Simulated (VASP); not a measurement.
# TaCl2F (P6_3/mmc) in VASP: single point with PBE

Aim: the single point of TaCl2F with PBE.

All numbers are computed with VASP 6.6.1; they aren't measurements. Logs are shortened: lines on timing, memory, paths and dates and some standing lists are left out, and cuts for length are marked.

### 1 The cell of the first run

Symmetry: P6_3/mmc, No. 194, hexagonal system. Conventional cell: a = 3.828 Å, b = 3.828 Å, c = 13.611 Å, α = 90.00°, β = 90.00°, γ = 120.00°. Within 2.9 Å of Ta (site symmetry -6m2) lie 3 F at 2.21 Å and 6 Cl at 2.68 Å. Cl (site symmetry 3m) has 3 F at 2.68 Å and 3 Ta at 2.68 Å and 1 Cl at 3.05 Å within 3.5 Å. Within 2.9 Å of F (site symmetry -6m2) lie 3 Ta at 2.21 Å and 6 Cl at 2.68 Å.

### 2 Single point, PBE

The input, INCAR:

```
SYSTEM = TaCl2F
PREC = Accurate
ENCUT = 520
EDIFF = 1E-6
ISMEAR = 0
SIGMA = 0.15
LREAL = .False.
LASPH = .True.
NELM = 80
ALGO = Normal
ISIF = 2
LWAVE = .False.
LCHARG = .True.
GGA = PE
LELF = .True.
LVHAR = .True.
NBANDS = 42
```

The input, KPOINTS:

```
regular mesh
0
Gamma
  3 3 1
  0 0 0
```

The input, POSCAR:

```
TaCl2F
1.0
    3.8284091776      0.0000000000      0.0000000000
   -1.9142045888      3.3154996039      0.0000000000
    0.0000000000      0.0000000000     13.6107385198
Ta Cl F
2 4 2
Direct
    0.3333333333      0.6666666667      0.3558697443
    0.6666666667      0.3333333333      0.8558697443
    0.0000000000      0.0000000000      0.4677623204
    0.0000000000      0.0000000000      0.9677623204
    0.0000000000      0.0000000000      0.7439878385
    0.0000000000      0.0000000000      0.2439878385
    0.3333333333      0.6666666667      0.8558750368
    0.6666666667      0.3333333333      0.3558750368
```

Potentials or basis: VASP PAW PBE potentials, release 64 (Ta_pv, Cl, F).

The run is started by

```console
$ cat potpaw_PBE.64/Ta_pv/POTCAR potpaw_PBE.64/Cl/POTCAR potpaw_PBE.64/F/POTCAR > POTCAR
$ mpirun -np 1 vasp_std > vasp.out
```

OUTCAR:

```text
SYSTEM = TaCl2F
   PREC = Accurate
   ENCUT = 520
   EDIFF = 1E-6
   ISMEAR = 0
   LREAL = .False.
   LASPH = .True.
   NELM = 80
   ISIF = 2
   GGA = PE

 ion  position               nearest neighbor table
   1  0.333  0.667  0.356-   8 2.21   8 2.21   8 2.21   6 2.68   6 2.68   6 2.68   3 2.68   3 2.68
                             3 2.68
   2  0.667  0.333  0.856-   7 2.21   7 2.21   7 2.21   5 2.68   5 2.68   5 2.68   4 2.68   4 2.68
                             4 2.68
   3  0.000  0.000  0.468-   1 2.68   1 2.68   1 2.68
   4  0.000  0.000  0.968-   2 2.68   2 2.68   2 2.68
   5  0.000  0.000  0.744-   2 2.68   2 2.68   2 2.68
   6  0.000  0.000  0.244-   1 2.68   1 2.68   1 2.68
   7  0.333  0.667  0.856-   2 2.21   2 2.21   2 2.21
   8  0.667  0.333  0.356-   1 2.21   1 2.21   1 2.21

  LATTYP: Found a hexagonal cell.
 ALAT       =     3.8284091776
 C/A-ratio  =     3.5551943088

  Lattice vectors:

 A1 = (   3.8284091776,   0.0000000000,   0.0000000000)
 A2 = (  -1.9142045888,   3.3154996039,   0.0000000000)
 A3 = (   0.0000000000,   0.0000000000,  13.6107385198)

Analysis of symmetry for initial positions (statically):
=====================================================================
 Subroutine PRICEL returns:
 Original cell was already a primitive cell.

 Routine SETGRP: Setting up the symmetry group for a
 hexagonal supercell.

 Subroutine GETGRP returns: Found 12 space group operations
 (whereof  6 operations were pure point group operations)
 out of a pool of 24 trial point group operations.

The static configuration has the point symmetry C_3v.
 The point group associated with its full space group is C_6v.

Analysis of symmetry for dynamics (positions and initial velocities):
=====================================================================
 Subroutine PRICEL returns:
 Original cell was already a primitive cell.

 Routine SETGRP: Setting up the symmetry group for a
 hexagonal supercell.

 Subroutine GETGRP returns: Found 12 space group operations
 (whereof  6 operations were pure point group operations)
 out of a pool of 24 trial point group operations.

The dynamic configuration has the point symmetry C_3v.
 The point group associated with its full space group is C_6v.

 Subroutine INISYM returns: Found 12 space group operations
 (whereof  6 operations are pure point group operations),
 and found     1 'primitive' translations

----------------------------------------------------------------------------------------

                                     Primitive cell

  volume of cell :     172.7623

  direct lattice vectors                    reciprocal lattice vectors
     3.828409178  0.000000000  0.000000000     0.261205099  0.150806834  0.000000000
    -1.914204589  3.315499604  0.000000000     0.000000000  0.301613669  0.000000000
     0.000000000  0.000000000 13.610738520     0.000000000  0.000000000  0.073471399

  length of vectors
     3.828409178  3.828409178 13.610738520     0.301613669  0.301613669  0.073471399

  position of ions in fractional coordinates (direct lattice)
     0.333333333  0.666666667  0.355869744
     0.666666667  0.333333333  0.855869744
     0.000000000  0.000000000  0.467762320
     0.000000000  0.000000000  0.967762320
     0.000000000  0.000000000  0.743987838
     0.000000000  0.000000000  0.243987838
     0.333333333  0.666666667  0.855875037
     0.666666667  0.333333333  0.355875037

  ion indices of the primitive-cell ions
   primitive index   ion index
                 1           1
                 2           2
                 3           3
                 4           4
                 5           5
                 6           6
                 7           7
                 8           8

----------------------------------------------------------------------------------------

 KPOINTS: regular mesh

Automatic generation of k-mesh.
 Grid dimensions read from file:
 generate k-points for:    3    3    1

 Generating k-lattice:

  Cartesian coordinates                     Fractional coordinates (reciprocal lattice)
     0.087068366  0.050268945  0.000000000     0.333333333  0.000000000  0.000000000
     0.000000000  0.100537890  0.000000000     0.000000000  0.333333333  0.000000000
     0.000000000  0.000000000  0.073471399     0.000000000  0.000000000  1.000000000

  Length of vectors
     0.100537890  0.100537890  0.073471399

  Shift w.r.t. Gamma in fractional coordinates (k-lattice)
     0.000000000  0.000000000  0.000000000

 Subroutine IBZKPT returns following result:
 ===========================================

 Found      3 irreducible k-points:

 Following reciprocal coordinates:
            Coordinates               Weight
  0.000000  0.000000  0.000000      1.000000
  0.333333 -0.000000  0.000000      6.000000
  0.333333  0.333333  0.000000      2.000000
   k-points           NKPTS =      3   k-points in BZ     NKDIM =      3   number of bands    NBANDS=     42
   number of dos      NEDOS =    301   number of ions     NIONS =      8
   total plane-waves  NPLWV =  84672
   dimension x,y,z NGX =    28 NGY =   28 NGZ =  108
   dimension x,y,z NGXF=    56 NGYF=   56 NGZF=  216
   ions per type =               2   4   2
   NGX,Y,Z   is equivalent  to a cutoff of  12.16, 12.16, 13.19 a.u.
   NGXF,Y,Z  is equivalent  to a cutoff of  24.32, 24.32, 26.38 a.u.
 SYSTEM =  TaCl2F
   PREC   = accura    normal or accurate (medium, high low for compatibility)
   ISTART =      0    job   : 0-new  1-cont  2-samecut
   ICHARG =      2    charge: 1-file 2-atom 10-const
   ISPIN  =      1    spin polarized calculation?
   LNONCOLLINEAR =      F non collinear calculations
   LSORBIT =      F    spin-orbit coupling
   LASPH  =      T    aspherical Exc in radial PAW
   ENCUT  =  520.0 eV  38.22 Ry    6.18 a.u.   7.12  7.12 25.31*2*pi/ulx,y,z
   NELM   =     80;   NELMIN=  2; NELMDL= -5     # of ELM steps
   EDIFF  = 0.1E-05   stopping-criterion for ELM
   LREAL  =      F    real-space projection
   EDIFFG = 0.1E-04   stopping-criterion for IOM
   NSW    =      0    number of steps for IOM
   IBRION =     -1    ionic relax: 0-MD 1-quasi-New 2-CG
   NFREE  =      0    steps in history (QN), initial steepest desc. (CG)
   ISIF   =      2    stress and relaxation
   ISYM   =      2    0-nonsym 1-usesym 2-fastsym
   POTIM  = 0.5000    time-step for ionic-motion
   TEBEG  =    0.0;   TEEND  =   0.0 temperature during run
   PSTRESS=    0.0 pullay stress
   NELECT =      64.0000    total number of electrons
   NUPDOWN=      -1.0000    fix difference up-down
   EMIN   =  10.00;   EMAX   =-10.00  energy-range for DOS
   EFERMI =   0.00;   METHOD = LEGACY
   ISMEAR =     0;   SIGMA  =   0.15  broadening in eV -4-tet -1-fermi 0-gaus
   EFERMI_NEDOS =   21; number of points for ismear=-14 and -15
   IALGO  =     38    algorithm
   IMIX   =      4    mixing-type and parameters
     AMIX     =   0.40;   BMIX     =  1.00
     AMIX_MAG =   1.60;   BMIX_MAG =  1.00
  volume/ion in A,a.u.               =      21.60       145.73
  Fermi-wavevector in a.u.,A,eV,Ry     =   1.175759  2.221863 18.808834  1.382410
  Thomas-Fermi vector in A             =   2.312135
   LORBIT       =      0    0 simple, 1 ext, 2 COOP (PROOUT), +10 PAW based schemes
   GGA     = PE    functional components
   LHFCALC =     F    Hartree Fock is set to
   AEXX    =    0.0000 exact exchange contribution
   IVDW    =     0    specifies the selected vdW correction
   LEPSILON=     F    determine dielectric tensor
   LRPA    =     F    only Hartree local field effects (RPA)
 non-spin polarized calculation
 Gauss-broadening in eV      SIGMA  =   0.15
  energy-cutoff  :      520.00
  volume of cell :      172.76
 maximum number of plane-waves:      4683
   NGX = 15   NGY = 15   NGZ = 51

 number of electron      64.0000008 magnetization

 Free energy of the ion-electron system (eV)
  ---------------------------------------------------
  ext. energy  EPLUGINS =         0.00000000
  ---------------------------------------------------
  free energy    TOTEN  =       -42.98103989 eV

  energy without entropy =      -42.93110246  energy(sigma->0) =      -42.95607117

 E-fermi :   4.1447     XC(G=0):  -8.7890

 val. band max:        4.0542727819   @ k =   0.0000   0.0000   0.0000
 cond. band min:       4.2406719902   @ k =   0.3333   0.3333   0.0000
 fundamental gap:      0.1863992083
 Fermi energy:         4.1447071230

 k-point     1 :       0.0000    0.0000    0.0000
  band No.  band energies     occupation
      1     -32.8598      2.00000
      2     -32.8598      2.00000
      3     -32.8598      2.00000
      4     -32.8598      2.00000
      5     -32.3421      2.00000
      6     -32.3421      2.00000
[... 34 lines left out ...]
     41       6.2815      0.00000
     42       7.4694      0.00000

 k-point     2 :       0.3333   -0.0000    0.0000
  band No.  band energies     occupation
      1     -32.9651      2.00000
      2     -32.9651      2.00000
      3     -32.8758      2.00000
      4     -32.8758      2.00000
      5     -32.3324      2.00000
      6     -32.3324      2.00000
[... 34 lines left out ...]
     41       8.0407      0.00000
     42       8.2520      0.00000

 k-point     3 :       0.3333    0.3333    0.0000
  band No.  band energies     occupation
      1     -32.9821      2.00000
      2     -32.9821      2.00000
      3     -32.9188      2.00000
      4     -32.9188      2.00000
      5     -32.3275      2.00000
      6     -32.3275      2.00000
[... 34 lines left out ...]
     41       8.4476      0.00000
     42       8.4476      0.00000

------------------------ aborting loop because EDIFF is reached ----------------------------------------

  FORCE on cell =-STRESS in cart. coord.  units (eV):
  Direction    XX          YY          ZZ          XY          YZ          ZX
  --------------------------------------------------------------------------------------
  -------------------------------------------------------------------------------------
  Total        0.0920535      0.0920535      0.6478648      0.0000000      0.0000000     -0.0000000
  in kB        0.8536929      0.8536929      6.0082219      0.0000000      0.0000000     -0.0000000
  external PRESSURE =       2.5718693 kB  Pullay stress =       0.0000000 kB

 VOLUME and BASIS-vectors are now :
 -----------------------------------------------------------------------------
  energy-cutoff  :      520.00
  volume of cell :      172.76
      direct lattice vectors                 reciprocal lattice vectors
     3.828409178  0.000000000  0.000000000     0.261205099  0.150806834  0.000000000
    -1.914204589  3.315499604  0.000000000     0.000000000  0.301613669  0.000000000
     0.000000000  0.000000000 13.610738520     0.000000000  0.000000000  0.073471399

 POSITION                                       TOTAL-FORCE (eV/Angst)
 -----------------------------------------------------------------------------------
     -0.00000      2.21033      4.84365        -0.000000      0.000000      0.000243
      1.91420      1.10517     11.64902        -0.000000      0.000000      0.000243
      0.00000      0.00000      6.36659        -0.000000      0.000000      0.024166
      0.00000      0.00000     13.17196        -0.000000      0.000000      0.024166
      0.00000      0.00000     10.12622        -0.000000      0.000000     -0.025019
      0.00000      0.00000      3.32085        -0.000000      0.000000     -0.025019
     -0.00000      2.21033     11.64909         0.000000     -0.000000      0.000610
      1.91420      1.10517      4.84372         0.000000      0.000000      0.000610
 -----------------------------------------------------------------------------------
    total drift:                                0.000000     -0.000000      0.001796

  FREE ENERGIE OF THE ION-ELECTRON SYSTEM (eV)
  ---------------------------------------------------
  free  energy   TOTEN  =       -42.9810398897 eV

  energy  without entropy=      -42.9311024572  energy(sigma->0) =      -42.95607117
```

It took 18 s on 1 thread of Intel Xeon Platinum 8559C (Emerald Rapids), shared host; peak memory 0.27 GiB.

What came out:

- Free energy: -42.9810 eV
- Pressure: 0.3 GPa
- Largest force: 0.025 eV/Å
- Band gap on the k mesh: zero (band 32 reaches 4.24 eV, above the bottom of band 33 at 4.04 eV)

Forces in eV/Å, atoms in the order of the input:
```
Ta   0.000  0.000  0.000
Ta   0.000  0.000  0.000
Cl   0.000  0.000  0.024
Cl   0.000  0.000  0.024
Cl   0.000  0.000 -0.025
Cl   0.000  0.000 -0.025
F    0.000  0.000  0.001
F    0.000  0.000  0.001
```

Caveat: the k points lie up to 0.63 Å⁻¹ apart; spin-orbit coupling is left out, which moves the levels of the heavy elements; this functional lacks dispersion, which binds the layers, so the pressure and a relaxed spacing across them are unreliable.
